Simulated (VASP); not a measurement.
# AlCo in VASP: single point with LDA

Aim: the single point of AlCo with LDA.

All numbers are computed with VASP 6.6.1; they aren't measurements. Logs are shortened: lines on timing, memory, paths and dates and some standing lists are left out, and cuts for length are marked.

### Step 1. The cell of the first run

The cell holds a slab with vacuum, 6 atoms: a = 2.794 Å, b = 3.951 Å, c = 19.951 Å, α = 90.00°, β = 90.00°, γ = 90.00°.

### Step 2. Single point, LDA

INCAR

```
SYSTEM = AlCo
PREC     = Accurate       ! precision mode
ENCUT    = 520            ! plane-wave cutoff, eV
EDIFF    = 1E-6           ! SCF threshold, eV
ISMEAR   = -1             ! smearing method
SIGMA    = 0.05           ! smearing width, eV
LREAL    = .FALSE.        ! projectors in reciprocal space
LASPH    = .TRUE.         ! aspherical terms in the spheres
NELM     = 100            ! most SCF steps
ALGO     = Normal         ! electronic algorithm
ISIF     = 2              ! what is computed and relaxed
LWAVE    = .FALSE.        ! write WAVECAR
LCHARG   = .FALSE.        ! write CHGCAR
LDIPOL   = .TRUE.       
IDIPOL   = 3            
DIPOL    = 0.5 0.5 0.500
NBANDS   = 27             ! bands
```

KPOINTS

```
Automatic mesh
0
G
  15 10 1
  0 0 0
```

POSCAR

```
AlCo
1.0
    2.7937509608      0.0000000000      0.0000000000
    0.0000000000      3.9509604987      0.0000000000
    0.0000000000      0.0000000000     19.9510000000
Co Al
3 3
Direct
    0.7500000000      0.2500000000      0.4051714870
    0.7500000000      0.7500000000      0.4999999961
    0.7500000000      0.2500000000      0.5948285155
    0.2500000000      0.7500000000      0.3967528424
    0.2500000000      0.2500000000      0.4999999967
    0.2500000000      0.7500000000      0.6032471622
```

Potentials or basis: VASP PAW LDA potentials, release 64 (Co, Al).

Launch:

```console
$ cat potpaw_LDA.64/Co/POTCAR potpaw_LDA.64/Al/POTCAR > POTCAR
$ mpirun -np 1 vasp_std > vasp.out
```

OUTCAR:

```text
SYSTEM = AlCo
   PREC = Accurate
   ENCUT = 520
   EDIFF = 1E-6
   ISMEAR = -1
   LREAL = .FALSE.
   LASPH = .TRUE.
   NELM = 100
   ISIF = 2

 ion  position               nearest neighbor table
   1  0.750  0.250  0.405-   5 2.35   5 2.35   4 2.43   4 2.43   4 2.43   4 2.43   2 2.74   2 2.74

   2  0.750  0.750  0.500-   5 2.42   5 2.42   5 2.42   5 2.42   4 2.49   4 2.49   6 2.49   6 2.49
                             1 2.74   1 2.74   3 2.74   3 2.74
   3  0.750  0.250  0.595-   5 2.35   5 2.35   6 2.43   6 2.43   6 2.43   6 2.43   2 2.74   2 2.74

   4  0.250  0.750  0.397-   1 2.43   1 2.43   1 2.43   1 2.43   2 2.49   2 2.49   5 2.85   5 2.85

   5  0.250  0.250  0.500-   1 2.35   1 2.35   3 2.35   3 2.35   2 2.42   2 2.42   2 2.42   2 2.42
                             4 2.85   4 2.85   6 2.85   6 2.85
   6  0.250  0.750  0.603-   3 2.43   3 2.43   3 2.43   3 2.43   2 2.49   2 2.49   5 2.85   5 2.85

  LATTYP: Found a simple orthorhombic cell.
 ALAT       =     2.7937509608
 B/A-ratio  =     1.4142135624
 C/A-ratio  =     7.1412950832

  Lattice vectors:

 A1 = (   2.7937509608,   0.0000000000,   0.0000000000)
 A2 = (   0.0000000000,   3.9509604987,   0.0000000000)
 A3 = (   0.0000000000,   0.0000000000,  19.9510000000)

Analysis of symmetry for initial positions (statically):
=====================================================================
 Subroutine PRICEL returns:
 Original cell was already a primitive cell.

 Routine SETGRP: Setting up the symmetry group for a
 simple orthorhombic supercell.

 Subroutine GETGRP returns: Found  8 space group operations
 (whereof  2 operations were pure point group operations)
 out of a pool of  8 trial point group operations.

The static configuration has the point symmetry C_1h.
 The point group associated with its full space group is D_2h.

Analysis of symmetry for dynamics (positions and initial velocities):
=====================================================================
 Subroutine PRICEL returns:
 Original cell was already a primitive cell.

 Routine SETGRP: Setting up the symmetry group for a
 simple orthorhombic supercell.

 Subroutine GETGRP returns: Found  8 space group operations
 (whereof  2 operations were pure point group operations)
 out of a pool of  8 trial point group operations.

The dynamic configuration has the point symmetry C_1h.
 The point group associated with its full space group is D_2h.

 Subroutine INISYM returns: Found  8 space group operations
 (whereof  2 operations are pure point group operations),
 and found     1 'primitive' translations

----------------------------------------------------------------------------------------

                                     Primitive cell

  volume of cell :     220.2191

  direct lattice vectors                    reciprocal lattice vectors
     2.793750961  0.000000000  0.000000000     0.357941711  0.000000000  0.000000000
     0.000000000  3.950960499  0.000000000     0.000000000  0.253103011  0.000000000
     0.000000000  0.000000000 19.951000000     0.000000000  0.000000000  0.050122801

  length of vectors
     2.793750961  3.950960499 19.951000000     0.357941711  0.253103011  0.050122801

  position of ions in fractional coordinates (direct lattice)
     0.750000000  0.250000000  0.405171487
     0.750000000  0.750000000  0.499999996
     0.750000000  0.250000000  0.594828515
     0.250000000  0.750000000  0.396752842
     0.250000000  0.250000000  0.499999997
     0.250000000  0.750000000  0.603247162

  ion indices of the primitive-cell ions
   primitive index   ion index
                 1           1
                 2           2
                 3           3
                 4           4
                 5           5
                 6           6

----------------------------------------------------------------------------------------

 KPOINTS: Automatic mesh

Automatic generation of k-mesh.
 Grid dimensions read from file:
 generate k-points for:   15   10    1

 Generating k-lattice:

  Cartesian coordinates                     Fractional coordinates (reciprocal lattice)
     0.023862781  0.000000000  0.000000000     0.066666667  0.000000000  0.000000000
     0.000000000  0.025310301  0.000000000     0.000000000  0.100000000  0.000000000
     0.000000000  0.000000000  0.050122801     0.000000000  0.000000000  1.000000000

  Length of vectors
     0.023862781  0.025310301  0.050122801

  Shift w.r.t. Gamma in fractional coordinates (k-lattice)
     0.000000000  0.000000000  0.000000000

 Subroutine IBZKPT returns following result:
 ===========================================

 Found     48 irreducible k-points:

 Following reciprocal coordinates:
            Coordinates               Weight
  0.000000  0.000000  0.000000      1.000000
  0.066667  0.000000  0.000000      2.000000
  0.133333  0.000000  0.000000      2.000000
  0.200000  0.000000  0.000000      2.000000
  0.266667  0.000000  0.000000      2.000000
  0.333333  0.000000  0.000000      2.000000
[... 16 lines left out ...]
  0.400000  0.200000  0.000000      4.000000
  0.466667  0.200000  0.000000      4.000000
 [... further k-points ...]
   k-points           NKPTS =     48   k-points in BZ     NKDIM =     48   number of bands    NBANDS=     27
   number of dos      NEDOS =    301   number of ions     NIONS =      6
   total plane-waves  NPLWV = 108000
   dimension x,y,z NGX =    24 NGY =   30 NGZ =  150
   dimension x,y,z NGXF=    48 NGYF=   60 NGZF=  300
   ions per type =               3   3
   NGX,Y,Z   is equivalent  to a cutoff of  14.28, 12.62, 12.50 a.u.
   NGXF,Y,Z  is equivalent  to a cutoff of  28.56, 25.25, 25.00 a.u.
 SYSTEM =  AlCo
   PREC   = accura    normal or accurate (medium, high low for compatibility)
   ISTART =      0    job   : 0-new  1-cont  2-samecut
   ICHARG =      2    charge: 1-file 2-atom 10-const
   ISPIN  =      1    spin polarized calculation?
   LNONCOLLINEAR =      F non collinear calculations
   LSORBIT =      F    spin-orbit coupling
   LASPH  =      T    aspherical Exc in radial PAW
   ENCUT  =  520.0 eV  38.22 Ry    6.18 a.u.   5.19  7.35 37.10*2*pi/ulx,y,z
   NELM   =    100;   NELMIN=  2; NELMDL= -5     # of ELM steps
   EDIFF  = 0.1E-05   stopping-criterion for ELM
   LREAL  =      F    real-space projection
   EDIFFG = 0.1E-04   stopping-criterion for IOM
   NSW    =      0    number of steps for IOM
   IBRION =     -1    ionic relax: 0-MD 1-quasi-New 2-CG
   NFREE  =      0    steps in history (QN), initial steepest desc. (CG)
   ISIF   =      2    stress and relaxation
   ISYM   =      2    0-nonsym 1-usesym 2-fastsym
   POTIM  = 0.5000    time-step for ionic-motion
   TEBEG  =    0.0;   TEEND  =   0.0 temperature during run
   PSTRESS=    0.0 pullay stress
   NELECT =      36.0000    total number of electrons
   NUPDOWN=      -1.0000    fix difference up-down
   EMIN   =  10.00;   EMAX   =-10.00  energy-range for DOS
   EFERMI =   0.00;   METHOD = LEGACY
   ISMEAR =    -1;   SIGMA  =   0.05  broadening in eV -4-tet -1-fermi 0-gaus
   EFERMI_NEDOS =   21; number of points for ismear=-14 and -15
   IALGO  =     38    algorithm
   IMIX   =      4    mixing-type and parameters
     AMIX     =   0.40;   BMIX     =  1.00
     AMIX_MAG =   1.60;   BMIX_MAG =  1.00
  volume/ion in A,a.u.               =      36.70       247.69
  Fermi-wavevector in a.u.,A,eV,Ry     =   0.895139  1.691568 10.902001  0.801274
  Thomas-Fermi vector in A             =   2.017433
   LORBIT       =      0    0 simple, 1 ext, 2 COOP (PROOUT), +10 PAW based schemes
   GGA     = CA    functional components
   LHFCALC =     F    Hartree Fock is set to
   AEXX    =    0.0000 exact exchange contribution
   IVDW    =     0    specifies the selected vdW correction
   LEPSILON=     F    determine dielectric tensor
   LRPA    =     F    only Hartree local field effects (RPA)
 non-spin polarized calculation
  energy-cutoff  :      520.00
  volume of cell :      220.22
 maximum number of plane-waves:      5978
 NGX is ok and might be reduce to    24
   NGX = 11   NGY = 15   NGZ = 75

 dipolmoment           0.000000      0.000000     -0.000000 electrons x Angstroem

 number of electron      35.9999994 magnetization

 dipolmoment           0.000000      0.000000      0.000000 electrons x Angstroem

 Free energy of the ion-electron system (eV)
  ---------------------------------------------------
  ext. energy  EPLUGINS =         0.00000000
  ---------------------------------------------------
  free energy    TOTEN  =       -37.60121376 eV

  energy without entropy =      -37.56097225  energy(sigma->0) =      -37.58109301

 E-fermi :  -0.2878     XC(G=0):  -4.9093

 val. band max:       -0.2921156941   @ k =   0.1333   0.5000   0.0000
 cond. band min:      -0.2852688475   @ k =   0.3333   0.0000   0.0000
 fundamental gap:      0.0068468467
 Fermi energy:        -0.2878308041

 k-point     1 :       0.0000    0.0000    0.0000
  band No.  band energies     occupation
      1     -10.3596      2.00000
      2      -8.2060      2.00000
      3      -5.7917      2.00000
      4      -3.3115      2.00000
      5      -2.8821      2.00000
      6      -2.7930      2.00000
[... 19 lines left out ...]
     26       4.5823      0.00000
     27       5.0200      0.00000

 k-point     2 :       0.0667    0.0000    0.0000
  band No.  band energies     occupation
      1     -10.2736      2.00000
      2      -8.1253      2.00000
      3      -5.7278      2.00000
      4      -3.2465      2.00000
      5      -2.8647      2.00000
      6      -2.7637      2.00000
[... 652 lines left out ...]
 k-point    24 :       0.4667    0.2000    0.0000
  band No.  band energies     occupation
      1      -6.2628      2.00000
      2      -5.2461      2.00000
      3      -4.8666      2.00000
      4      -4.0319      2.00000
      5      -3.6842      2.00000
      6      -3.4850      2.00000
[... 19 lines left out ...]
     26       4.7233      0.00000
     27       5.9944      0.00000

 [... further k-points ...]

------------------------ aborting loop because EDIFF is reached ----------------------------------------

 vacuum level on the upper side and lower side of the slab       (xc-potential included)        -0.140        -0.140

  FORCE on cell =-STRESS in cart. coord.  units (eV):
  Direction    XX          YY          ZZ          XY          YZ          ZX
  --------------------------------------------------------------------------------------
  -------------------------------------------------------------------------------------
  Total       -5.2849863     -3.3641711      0.1144002      0.0000000      0.0000000      0.0000000
  in kB      -38.4502710    -24.4756150      0.8323044      0.0000000      0.0000000      0.0000000
  external PRESSURE =     -20.6978605 kB  Pullay stress =       0.0000000 kB

 VOLUME and BASIS-vectors are now :
 -----------------------------------------------------------------------------
  energy-cutoff  :      520.00
  volume of cell :      220.22
      direct lattice vectors                 reciprocal lattice vectors
     2.793750961  0.000000000  0.000000000     0.357941711  0.000000000  0.000000000
     0.000000000  3.950960499  0.000000000     0.000000000  0.253103011  0.000000000
     0.000000000  0.000000000 19.951000000     0.000000000  0.000000000  0.050122801

 POSITION                                       TOTAL-FORCE (eV/Angst)
 -----------------------------------------------------------------------------------
      2.09531      0.98774      8.08358        -0.000000     -0.000000     -0.032664
      2.09531      2.96322      9.97550        -0.000000      0.000000      0.000000
      2.09531      0.98774     11.86742        -0.000000      0.000000      0.032664
      0.69844      2.96322      7.91562        -0.000000      0.000000      0.000789
      0.69844      0.98774      9.97550        -0.000000      0.000000      0.000000
      0.69844      2.96322     12.03538         0.000000      0.000000     -0.000789
 -----------------------------------------------------------------------------------
    total drift:                                0.000000      0.000000      0.000042

  FREE ENERGIE OF THE ION-ELECTRON SYSTEM (eV)
  ---------------------------------------------------
  free  energy   TOTEN  =       -37.6012137621 eV

  energy  without entropy=      -37.5609722543  energy(sigma->0) =      -37.58109301

 vacuum level on the upper side and lower side of the slab         4.678         4.678
```

Wall time 13 min (1 thread of Oxide Virtual Turin-like, shared host); peak memory 0.38 GiB.

What came out:

- Free energy: -37.6012 eV
- Largest force: 0.033 eV/Å
- Band gap on the k mesh: zero (bands 18 and 19 overlap by 1.07 eV)

Forces on the atoms (eV/Å):
```
Co   0.000  0.000 -0.033
Co   0.000  0.000  0.000
Co   0.000  0.000  0.033
Al   0.000  0.000  0.001
Al   0.000  0.000  0.000
Al   0.000  0.000 -0.001
```

Caveat: the run has no spin polarisation. Spin polarisation is off, so any magnetic state and its effect on volume and gap are missing.
